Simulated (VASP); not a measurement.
# NiGe (Pnma) in VASP: a series of runs, part 2 of 2

VASP 6.6.1. The steps go on from the part before.

## (4) Single point, PBE (12.90 Å³/atom)

This run uses another cell than the first one, of 12.90 Å³/atom.

Input file INCAR:

```
SYSTEM = NiGe
PREC = Accurate
ENCUT = 520
EDIFF = 1E-6
ISMEAR = 0
SIGMA = 0.1
LREAL = .False.
LASPH = .True.
NELM = 60
ALGO = Normal
ISIF = 2
LWAVE = .False.
LCHARG = .False.
GGA = PE
NBANDS = 58
```

Input file KPOINTS:

```
regular mesh
0
Gamma
  8 10 6
  0 0 0
```

Input file POSCAR:

```
NiGe
1.0
    5.3033768106      0.0000000000      0.0000000000
    0.0000000000      3.4218777752      0.0000000000
    0.0000000000      0.0000000000      5.6883945308
Ni Ge
4 4
Direct
    0.9914426423      0.7500000000      0.1866487308
    0.0085573577      0.2500000000      0.8133512692
    0.5085573577      0.2500000000      0.6866487308
    0.4914426423      0.7500000000      0.3133512692
    0.8142341032      0.7500000000      0.5887706849
    0.1857658968      0.2500000000      0.4112293151
    0.6857658968      0.2500000000      0.0887706849
    0.3142341032      0.7500000000      0.9112293151
```

Potentials or basis: VASP PAW PBE potentials, release 64 (Ni, Ge_d).

Started as:

```bash
cat potpaw_PBE.64/Ni/POTCAR potpaw_PBE.64/Ge_d/POTCAR > POTCAR
mpirun -np 1 vasp_std > vasp.out
```

OUTCAR:

```text
SYSTEM = NiGe
   PREC = Accurate
   ENCUT = 520
   EDIFF = 1E-6
   ISMEAR = 0
   LREAL = .False.
   LASPH = .True.
   NELM = 60
   ISIF = 2
   GGA = PE

 ion  position               nearest neighbor table
   1  0.991  0.750  0.187-   8 2.32   6 2.37   6 2.37   7 2.42   7 2.42   5 2.47   2 2.73   2 2.73
                             4 2.75   4 2.75
   2  0.009  0.250  0.813-   7 2.32   5 2.37   5 2.37   8 2.42   8 2.42   6 2.47   1 2.73   1 2.73
                             3 2.75   3 2.75
   3  0.509  0.250  0.687-   6 2.32   8 2.37   8 2.37   5 2.42   5 2.42   7 2.47   4 2.73   4 2.73
                             2 2.75   2 2.75
   4  0.491  0.750  0.313-   5 2.32   7 2.37   7 2.37   6 2.42   6 2.42   8 2.47   3 2.73   3 2.73
                             1 2.75   1 2.75
   5  0.814  0.750  0.589-   4 2.32   2 2.37   2 2.37   3 2.42   3 2.42   1 2.47   6 2.80   6 2.80

   6  0.186  0.250  0.411-   3 2.32   1 2.37   1 2.37   4 2.42   4 2.42   2 2.47   5 2.80   5 2.80

   7  0.686  0.250  0.089-   2 2.32   4 2.37   4 2.37   1 2.42   1 2.42   3 2.47   8 2.80   8 2.80

   8  0.314  0.750  0.911-   1 2.32   3 2.37   3 2.37   2 2.42   2 2.42   4 2.47   7 2.80   7 2.80

  LATTYP: Found a simple orthorhombic cell.
[... 209 lines left out ...]
      2     -15.2886      2.00000
      3     -15.2784      2.00000
      4     -15.2772      2.00000
      5     -15.2587      2.00000
      6     -15.2379      2.00000
[... 1453 lines left out ...]
     57      16.0288      0.00000
     58      16.5418      0.00000

 [... further k-points ...]

------------------------ aborting loop because EDIFF is reached ----------------------------------------

  FORCE on cell =-STRESS in cart. coord.  units (eV):
  Direction    XX          YY          ZZ          XY          YZ          ZX
  --------------------------------------------------------------------------------------
  -------------------------------------------------------------------------------------
  Total        6.2658608      6.1574012      6.2451618      0.0000000      0.0000000      0.0000000
  in kB       97.2488861     95.5655456     96.9276284      0.0000000      0.0000000      0.0000000
  external PRESSURE =      96.5806867 kB  Pullay stress =       0.0000000 kB

 VOLUME and BASIS-vectors are now :
 -----------------------------------------------------------------------------
  energy-cutoff  :      520.00
  volume of cell :      103.23
      direct lattice vectors                 reciprocal lattice vectors
     5.303376811  0.000000000  0.000000000     0.188559108  0.000000000  0.000000000
     0.000000000  3.421877775  0.000000000     0.000000000  0.292237206  0.000000000
     0.000000000  0.000000000  5.688394531     0.000000000  0.000000000  0.175796527

 POSITION                                       TOTAL-FORCE (eV/Angst)
 -----------------------------------------------------------------------------------
      5.25799      2.56641      1.06173        -0.006826     -0.000000     -0.001676
      0.04538      0.85547      4.62666         0.006826      0.000000      0.001676
      2.69707      0.85547      3.90593         0.006826      0.000000     -0.001676
      2.60631      2.56641      1.78247        -0.006826     -0.000000      0.001676
      4.31819      2.56641      3.34916         0.002568      0.000000      0.004162
      0.98519      0.85547      2.33923        -0.002568      0.000000     -0.004162
      3.63687      0.85547      0.50496        -0.002568     -0.000000      0.004162
      1.66650      2.56641      5.18343         0.002568      0.000000     -0.004162
 -----------------------------------------------------------------------------------
    total drift:                                0.000000      0.000000     -0.000000

  FREE ENERGIE OF THE ION-ELECTRON SYSTEM (eV)
  ---------------------------------------------------
  free  energy   TOTEN  =       -42.2232196254 eV

  energy  without entropy=      -42.2122508679  energy(sigma->0) =      -42.21773525
```

OSZICAR:

```text
N       E                     dE             d eps       ncg     rms          rms(c)
DAV:   1     0.104204144684E+04    0.10420E+04   -0.40328E+04 16218   0.443E+03
DAV:   2     0.173770935895E+03   -0.86827E+03   -0.82912E+03 13920   0.102E+03
DAV:   3    -0.307216362308E+02   -0.20449E+03   -0.19575E+03 13928   0.279E+02
DAV:   4    -0.466800384658E+02   -0.15958E+02   -0.15672E+02 15610   0.889E+01
DAV:   5    -0.470916425563E+02   -0.41160E+00   -0.41051E+00 15102   0.161E+01    0.229E+01
DAV:   6    -0.531297033064E+02   -0.60381E+01   -0.78093E+01 15518   0.924E+01    0.303E+01
DAV:   7    -0.422071262434E+02    0.10923E+02   -0.28196E+01 14962   0.631E+01    0.338E+00
DAV:   8    -0.423138355641E+02   -0.10671E+00   -0.33572E+00 16650   0.119E+01    0.344E+00
DAV:   9    -0.422235215812E+02    0.90314E-01   -0.61168E-01 16328   0.767E+00    0.507E-01
DAV:  10    -0.422233012280E+02    0.22035E-03   -0.44384E-02 14760   0.220E+00    0.286E-01
DAV:  11    -0.422231919401E+02    0.10929E-03   -0.39896E-03 18884   0.519E-01    0.122E-01
DAV:  12    -0.422232294399E+02   -0.37500E-04   -0.33818E-04 16974   0.148E-01    0.347E-02
DAV:  13    -0.422232197283E+02    0.97116E-05   -0.40752E-05 20290   0.620E-02    0.524E-03
DAV:  14    -0.422232196254E+02    0.10288E-06   -0.89971E-06 12648   0.204E-02
   1 F= -.42223220E+02 E0= -.42217735E+02  d E =-.109688E-01
```

Run time: 6.6 min. Hardware: 1 thread of Intel Xeon Platinum 8488C (Sapphire Rapids), shared host; peak memory 0.59 GiB.

What came out:

* Free energy: -42.2232 eV
* Pressure: 9.7 GPa
* Largest force: 0.007 eV/Å
* Band gap on the k mesh: zero (bands 48 and 49 overlap by 1.62 eV)

Forces in eV/Å, atoms in the order of the input:
```
Ni  -0.007  0.000 -0.002
Ni   0.007  0.000  0.002
Ni   0.007  0.000 -0.002
Ni  -0.007  0.000  0.002
Ge   0.003  0.000  0.004
Ge  -0.003  0.000 -0.004
Ge  -0.003  0.000  0.004
Ge   0.003  0.000 -0.004
```

Stress tensor (GPa, compression positive):
```
9.72 0.00 0.00
0.00 9.56 0.00
0.00 0.00 9.69
```

Caveat: the cell stands under pressure. Spin polarisation is off, so any magnetic state and its effect on volume and gap are missing.

## (5) The runs side by side

```csv
cell,gap on the mesh (eV),pressure (GPa),largest force (eV/Å)
"a = 5.189, b = 3.374, c = 5.519 Å, 8 atoms, atomic positions A",none,23.3,0.01
"a = 5.252, b = 3.394, c = 5.608 Å, 8 atoms, atomic positions B",none,15.9,0.01
"a = 5.303, b = 3.422, c = 5.688 Å, 8 atoms, atomic positions C",none,9.7,0.01
```

Alike in all rows: task single point; level PBE; potentials or basis VASP PAW PBE potentials, release 64 (Ni, Ge_d); no spin polarisation; k mesh 8 × 10 × 6; cutoff (eV) 520; smearing gaussian 0.1 eV.

Caveats: the cell stands under pressure.

Absolute energies hang on the potentials; compare differences alone.
